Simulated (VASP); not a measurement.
# Os (Fm-3m) in VASP: a series of runs

The runs below take Os through single point, relaxation of cell and atoms, with r2SCAN.

Program: VASP 6.6.1. These are calculated values, not measurements. Logs are shortened: lines on timing, memory, paths and dates and some standing lists are left out, and cuts for length are marked.

### 1 The cell of the first run

The structure is cubic, space group Fm-3m (No. 225). The conventional cell has a = 3.832 Å, b = 3.832 Å, c = 3.832 Å, α = 90.00°, β = 90.00°, γ = 90.00°. Within 3.6 Å of Os (site symmetry m-3m) lie 12 Os at 2.71 Å.

This isn't the form of Os at room conditions, which is hcp.

### 2 Single point, r2SCAN

Contents of POSCAR:

```
Os
1.0
    0.0000000000      1.9159202752      1.9159202752
    1.9159202752      0.0000000000      1.9159202752
    1.9159202752      1.9159202752      0.0000000000
Os
1
Direct
    0.0000000000      0.0000000000      0.0000000000
```

Contents of INCAR.step1:

```
ALGO = Normal
EDIFF = 1E-4
ENCUT = 520
GGA = PE
ISMEAR = 0
LASPH = True
LCHARG = False
LREAL = False
LWAVE = True
NBANDS = 10
NELM = 60
PREC = Accurate
SIGMA = 0.1
```

Contents of INCAR.step2:

```
ALGO = Normal
EDIFF = 1E-7
ENCUT = 520
ISIF = 2
ISMEAR = 0
ISTART = 1
LASPH = True
LCHARG = False
LMIXTAU = True
LREAL = False
LWAVE = False
METAGGA = R2SCAN
NBANDS = 10
NELM = 60
PREC = Accurate
SIGMA = 0.1
```

Contents of KPOINTS:

```
k-points
0
Gamma
  18 18 18
```

Potentials or basis: VASP PAW PBE potentials, release 64 (Os).

Run with:

```bash
$ cat potpaw_PBE.64/Os/POTCAR > POTCAR
$ cp INCAR.step1 INCAR
$ mpirun -np 1 vasp_std > vasp.out
$ cp INCAR.step2 INCAR
$ mpirun -np 1 vasp_std > vasp.out
```

OUTCAR:

```text
EDIFF = 1E-7
   ENCUT = 520
   ISIF = 2
   ISMEAR = 0
   ISTART = 1
   LASPH = True
   LREAL = False
   METAGGA = R2SCAN
   NELM = 60
   PREC = Accurate

 ion  position               nearest neighbor table
   1  0.000  0.000  0.000-

  LATTYP: Found a face centered cubic cell.
 ALAT       =     3.8318405504

  Lattice vectors:

 A1 = (   0.0000000000,   1.9159202752,   1.9159202752)
 A2 = (   1.9159202752,   0.0000000000,   1.9159202752)
 A3 = (   1.9159202752,   1.9159202752,   0.0000000000)

Analysis of symmetry for initial positions (statically):
=====================================================================
 Subroutine PRICEL returns:
 Original cell was already a primitive cell.

 Routine SETGRP: Setting up the symmetry group for a
 face centered cubic supercell.

 Subroutine GETGRP returns: Found 48 space group operations
 (whereof 48 operations were pure point group operations)
 out of a pool of 48 trial point group operations.

The static configuration has the point symmetry O_h .

Analysis of symmetry for dynamics (positions and initial velocities):
=====================================================================
 Subroutine PRICEL returns:
 Original cell was already a primitive cell.

 Routine SETGRP: Setting up the symmetry group for a
 face centered cubic supercell.

 Subroutine GETGRP returns: Found 48 space group operations
 (whereof 48 operations were pure point group operations)
 out of a pool of 48 trial point group operations.

The dynamic configuration has the point symmetry O_h .

 Subroutine INISYM returns: Found 48 space group operations
 (whereof 48 operations are pure point group operations),
 and found     1 'primitive' translations

----------------------------------------------------------------------------------------

                                     Primitive cell

  volume of cell :      14.0657

  direct lattice vectors                    reciprocal lattice vectors
     0.000000000  1.915920275  1.915920275    -0.260971193  0.260971193  0.260971193
     1.915920275  0.000000000  1.915920275     0.260971193 -0.260971193  0.260971193
     1.915920275  1.915920275  0.000000000     0.260971193  0.260971193 -0.260971193

  length of vectors
     2.709520438  2.709520438  2.709520438     0.452015366  0.452015366  0.452015366

  position of ions in fractional coordinates (direct lattice)
     0.000000000  0.000000000  0.000000000
[... 79 lines left out ...]
   NSW    =      0    number of steps for IOM
   IBRION =     -1    ionic relax: 0-MD 1-quasi-New 2-CG
   NFREE  =      0    steps in history (QN), initial steepest desc. (CG)
   ISIF   =      2    stress and relaxation
   ISYM   =      2    0-nonsym 1-usesym 2-fastsym
   POTIM  = 0.5000    time-step for ionic-motion
   TEBEG  =    0.0;   TEEND  =   0.0 temperature during run
   PSTRESS=    0.0 pullay stress
   NELECT =       8.0000    total number of electrons
   NUPDOWN=      -1.0000    fix difference up-down
   EMIN   =  10.00;   EMAX   =-10.00  energy-range for DOS
   EFERMI =   0.00;   METHOD = LEGACY
   ISMEAR =     0;   SIGMA  =   0.10  broadening in eV -4-tet -1-fermi 0-gaus
   EFERMI_NEDOS =   21; number of points for ismear=-14 and -15
   IALGO  =     38    algorithm
   IMIX   =      4    mixing-type and parameters
     AMIX     =   0.40;   BMIX     =  1.00
     AMIX_MAG =   1.60;   BMIX_MAG =  1.00
  volume/ion in A,a.u.               =      14.07        94.92
  Fermi-wavevector in a.u.,A,eV,Ry     =   1.356388  2.563202 25.031855  1.839789
  Thomas-Fermi vector in A             =   2.483396
   LORBIT       =      0    0 simple, 1 ext, 2 COOP (PROOUT), +10 PAW based schemes
   METAGGA = R2SCAN    functional components
   LHFCALC =     F    Hartree Fock is set to
   AEXX    =    0.0000 exact exchange contribution
   IVDW    =     0    specifies the selected vdW correction
   LEPSILON=     F    determine dielectric tensor
   LRPA    =     F    only Hartree local field effects (RPA)
 non-spin polarized calculation
 Gauss-broadening in eV      SIGMA  =   0.10
  energy-cutoff  :      520.00
  volume of cell :       14.07
 maximum number of plane-waves:       392
   NGX =  9   NGY =  9   NGZ =  9

 number of electron       8.0000000 magnetization

 Free energy of the ion-electron system (eV)
  ---------------------------------------------------
  ext. energy  EPLUGINS =         0.00000000
  ---------------------------------------------------
  free energy    TOTEN  =       -52.85628676 eV

  energy without entropy =      -52.85261637  energy(sigma->0) =      -52.85445157

 E-fermi :   9.0075     XC(G=0): -15.3513

 val. band max:        8.9662905084   @ k =  -0.2778   0.1667   0.0000
 cond. band min:       9.0288863125   @ k =  -0.2222   0.2778   0.0556
 fundamental gap:      0.0625958041
 Fermi energy:         9.0075198137

 k-point     1 :       0.0000    0.0000    0.0000
  band No.  band energies     occupation
      1      -2.2036      2.00000
      2       5.9638      2.00000
      3       5.9638      2.00000
      4       5.9638      2.00000
      5       9.0922      0.23085
      6       9.0922      0.23085
      7      23.9965      0.00000
      8      30.1297      0.00000
      9      30.1297      0.00000
     10      30.1297      0.00000
[... 287 lines left out ...]
 k-point    24 :      -0.2222    0.0556    0.0000
  band No.  band energies     occupation
      1       0.2058      2.00000
      2       5.0914      2.00000
      3       6.4535      2.00000
      4       6.5734      2.00000
      5       8.7154      1.99996
      6       9.7396      0.00000
      7      24.3906      0.00000
      8      27.5651      0.00000
      9      33.0041      0.00000
     10      34.3015      0.00000

 [... further k-points ...]

------------------------ aborting loop because EDIFF is reached ----------------------------------------

  FORCE on cell =-STRESS in cart. coord.  units (eV):
  Direction    XX          YY          ZZ          XY          YZ          ZX
  --------------------------------------------------------------------------------------
  -------------------------------------------------------------------------------------
  Total        0.0900842      0.0900842      0.0900842     -0.0000000     -0.0000000     -0.0000000
  in kB       10.2611706     10.2611706     10.2611706     -0.0000000     -0.0000000     -0.0000000
  external PRESSURE =      10.2611706 kB  Pullay stress =       0.0000000 kB

 VOLUME and BASIS-vectors are now :
 -----------------------------------------------------------------------------
  energy-cutoff  :      520.00
  volume of cell :       14.07
      direct lattice vectors                 reciprocal lattice vectors
     0.000000000  1.915920275  1.915920275    -0.260971193  0.260971193  0.260971193
     1.915920275  0.000000000  1.915920275     0.260971193 -0.260971193  0.260971193
     1.915920275  1.915920275  0.000000000     0.260971193  0.260971193 -0.260971193

 POSITION                                       TOTAL-FORCE (eV/Angst)
 -----------------------------------------------------------------------------------
      0.00000      0.00000      0.00000         0.000000      0.000000     -0.000000
 -----------------------------------------------------------------------------------
    total drift:                                0.000000     -0.000000     -0.000000

  FREE ENERGIE OF THE ION-ELECTRON SYSTEM (eV)
  ---------------------------------------------------
  free  energy   TOTEN  =       -52.8562867642 eV

  energy  without entropy=      -52.8526163695  energy(sigma->0) =      -52.85445157
```

OUTCAR.step1:

```text
EDIFF = 1E-4
   ENCUT = 520
   GGA = PE
   ISMEAR = 0
   LASPH = True
   LREAL = False
[... 526 lines left out ...]

 POSITION                                       TOTAL-FORCE (eV/Angst)
 -----------------------------------------------------------------------------------
      0.00000      0.00000      0.00000         0.000000      0.000000      0.000000
 -----------------------------------------------------------------------------------
    total drift:                                0.000000      0.000000     -0.000000

  FREE ENERGIE OF THE ION-ELECTRON SYSTEM (eV)
  ---------------------------------------------------
  free  energy   TOTEN  =       -11.1089635835 eV

  energy  without entropy=      -11.1050045221  energy(sigma->0) =      -11.10698405
```

OSZICAR.step1:

```text
N       E                     dE             d eps       ncg     rms          rms(c)
DAV:   1     0.379398915776E+02    0.37940E+02   -0.41616E+03  3956   0.741E+02
DAV:   2    -0.107074393966E+02   -0.48647E+02   -0.45762E+02  4006   0.204E+02
DAV:   3    -0.117958350923E+02   -0.10884E+01   -0.10820E+01  4620   0.284E+01
DAV:   4    -0.117985427221E+02   -0.27076E-02   -0.27073E-02  4212   0.157E+00
DAV:   5    -0.117985524972E+02   -0.97752E-05   -0.97759E-05  4318   0.869E-02    0.164E+01
DAV:   6    -0.112689611369E+02    0.52959E+00   -0.55946E-01  4692   0.594E+00    0.746E+00
DAV:   7    -0.111131027927E+02    0.15586E+00   -0.40089E-01  4832   0.477E+00    0.463E-01
DAV:   8    -0.111105627169E+02    0.25401E-02   -0.18891E-03  4072   0.355E-01    0.330E-01
DAV:   9    -0.111089679940E+02    0.15947E-02   -0.94399E-04  4296   0.327E-01    0.180E-02
DAV:  10    -0.111089635835E+02    0.44105E-05   -0.87798E-06  2098   0.225E-02
   1 F= -.11108964E+02 E0= -.11106984E+02  d E =-.395906E-02
```

Wall time 55 s (1 thread of Intel Xeon 6975P-C (Granite Rapids), shared host); peak memory 0.14 GiB.

Results:

- Free energy: -52.8563 eV
- Pressure: 1.0 GPa
- Band gap on the k mesh: zero (bands 4 and 5 overlap by 3.93 eV)

Caveat: the PAW data sets were made with another functional, which shifts forces and pressure a little; spin-orbit coupling is left out, which moves the levels of the heavy elements.

### 3 Relaxation of cell and atoms, r2SCAN

Contents of POSCAR:

```
Os
1.0
    0.0000000000      1.9160220500      1.9160220500
    1.9160220500      0.0000000000      1.9160220500
    1.9160220500      1.9160220500      0.0000000000
Os
1
Direct
    0.0000000000      0.0000000000      0.0000000000
```

INCAR.step1: that of step 2 with these lines changed.

```diff
@@ -2,3 +2,3 @@
 EDIFF = 1E-4
-ENCUT = 520
+ENCUT = 600
 GGA = PE
@@ -9,3 +9,2 @@
 LWAVE = True
-NBANDS = 10
 NELM = 60
```

Contents of INCAR.step2:

```
ALGO = Normal
EDIFF = 1E-6
EDIFFG = -0.01
ENCUT = 600
IBRION = 2
ISIF = 3
ISMEAR = 0
ISTART = 1
LASPH = True
LCHARG = False
LMIXTAU = True
LREAL = False
LWAVE = False
METAGGA = R2SCAN
NELM = 60
NSW = 100
PREC = Accurate
SIGMA = 0.1
```

KPOINTS is that of step 2.

Potentials or basis: VASP PAW PBE potentials, release 64 (Os).

Run with:

```bash
$ cat potpaw_PBE.64/Os/POTCAR > POTCAR
$ cp INCAR.step1 INCAR
$ mpirun -np 1 vasp_std > vasp.out
$ cp INCAR.step2 INCAR
$ mpirun -np 1 vasp_std > vasp.out
```

It took 96 s on 1 thread of Intel Xeon 6975P-C (Granite Rapids), shared host; peak memory 0.17 GiB.

The run converged. Its results:

```
Free energy                           : -52.8566 eV
Relaxed volume                        : 14.10 Å³/atom
Relaxed cell                          : a = 2.712 Å, b = 2.712 Å, c = 2.712 Å, α = 60.00°, β = 60.00°, γ = 60.00°
Space group after relaxing (to 0.1 Å) : Fm-3m (No. 225)
Energy gained by relaxing             : 0.1 meV/atom
Ionic steps                           : 3
Pressure after relaxing               : 0.0 GPa
Band gap on the k mesh                : zero (bands 4 and 5 overlap by 3.91 eV)
```

Step by step:
```
step  energy change (eV)  largest force (eV/Å)  pressure (GPa)  volume (Å³)
   1              0.0000                0.0000            1.08        14.07
   2              0.0023                0.0000           -4.67        14.26
   3             -0.0001                0.0000            0.04        14.10
```

Final structure:
```
CELL_PARAMETERS angstrom
0.00000 1.91759 1.91759
1.91759 0.00000 1.91759
1.91759 1.91759 0.00000
ATOMIC_POSITIONS crystal
Os 0.00000 0.00000 0.00000
```

Levels at points of the mesh, in eV from the Fermi level:
```
           k point  band 1  band 2  band 3  band 4  band 5  band 6  band 7  band 8
(0.00, 0.00, 0.00)  -11.19   -3.03   -3.03   -3.03    0.08    0.08   14.99   21.11
(0.50, 0.00, 0.00)   -7.93   -3.21   -3.21   -0.20    2.57    2.57    9.44   14.56
(0.50, 0.50, 0.00)   -7.80   -7.08    2.45    2.51    3.29    3.29   12.90   12.90
```

Caveat: the PAW data sets were made with another functional, which shifts forces and pressure a little; spin-orbit coupling is left out, which moves the levels of the heavy elements.

### 4 Single point, r2SCAN

This run uses another cell than the first one, of 14.20 Å³/atom.

Contents of POSCAR:

```
Os
1.0
    0.0000000000      1.9220413878      1.9220413878
    1.9220413878      0.0000000000      1.9220413878
    1.9220413878      1.9220413878      0.0000000000
Os
1
Direct
    0.0000000000      0.0000000000      0.0000000000
```

Contents of INCAR.step1:

```
SYSTEM = Os
PREC = Accurate
ENCUT = 660
ISMEAR = 0
SIGMA = 0.1
LREAL = .False.
LASPH = .True.
NELM = 120
NBANDS = 10
GGA = PE
ALGO = Normal
EDIFF = 1E-5
LWAVE = .True.
LCHARG = .False.
GGA_COMPAT = .False.
```

Contents of INCAR.step2:

```
SYSTEM = Os
PREC = Accurate
ENCUT = 660
EDIFF = 1E-6
ISMEAR = 0
SIGMA = 0.1
LREAL = .False.
LASPH = .True.
NELM = 120
ALGO = Normal
ISIF = 2
LWAVE = .False.
LCHARG = .False.
METAGGA = R2SCAN
LMIXTAU = .True.
NBANDS = 10
ISTART = 1
GGA_COMPAT = .False.
```

Contents of KPOINTS:

```
regular mesh
0
Gamma
  8 8 8
  0 0 0
```

Run with:

```bash
$ cat potpaw_PBE.64/Os/POTCAR > POTCAR
$ cp INCAR.step1 INCAR
$ mpirun -np 1 vasp_std > vasp.out
$ cp INCAR.step2 INCAR
$ mpirun -np 1 vasp_std > vasp.out
```

Run time: 21 s. Hardware: 1 thread of Intel Xeon 8481C, shared host; peak memory 0.14 GiB.

Results (log left out):

```
Free energy            : -52.8672 eV
Pressure               : -2.9 GPa
Band gap on the k mesh : zero (bands 4 and 5 overlap by 3.38 eV)
```

Levels at points of the mesh, in eV from the Fermi level:
```
           k point  band 2  band 3  band 4  band 5  band 6  band 7
(0.00, 0.00, 0.00)   -2.84   -2.84   -2.84    0.25    0.25   15.17
(0.50, 0.00, 0.00)   -3.01   -3.01   -0.03    2.70    2.70    9.51
(0.50, 0.50, 0.00)   -6.84    2.60    2.64    3.40    3.40   12.94
```

Caveat: the PAW data sets were made with another functional, which shifts forces and pressure a little; spin-orbit coupling is left out, which moves the levels of the heavy elements.

### 5 Summary

```csv
task,cell,k mesh,cutoff (eV),gap on the mesh (eV),pressure (GPa)
single point,"a = 2.710 Å, angles 60.0°, 1 atom",18 × 18 × 18,520,none,1.0
relaxation of cell and atoms,"relaxed from a = 2.710 Å, angles 60.0°, 1 atom",18 × 18 × 18,600,none,0.0
single point,"a = 2.718 Å, angles 60.0°, 1 atom",8 × 8 × 8,660,none,-2.9
```

Alike in all rows: level r2SCAN; potentials or basis VASP PAW PBE potentials, release 64 (Os); no spin polarisation; smearing gaussian 0.1 eV.

Caveats: the PAW data sets were made with another functional, which shifts forces and pressure a little; spin-orbit coupling is left out, which moves the levels of the heavy elements.

Total energies depend on the potentials used, so only differences within one code and one set of settings carry meaning.

The gap in the log of VASP goes by the Fermi energy; the results here count the filled bands.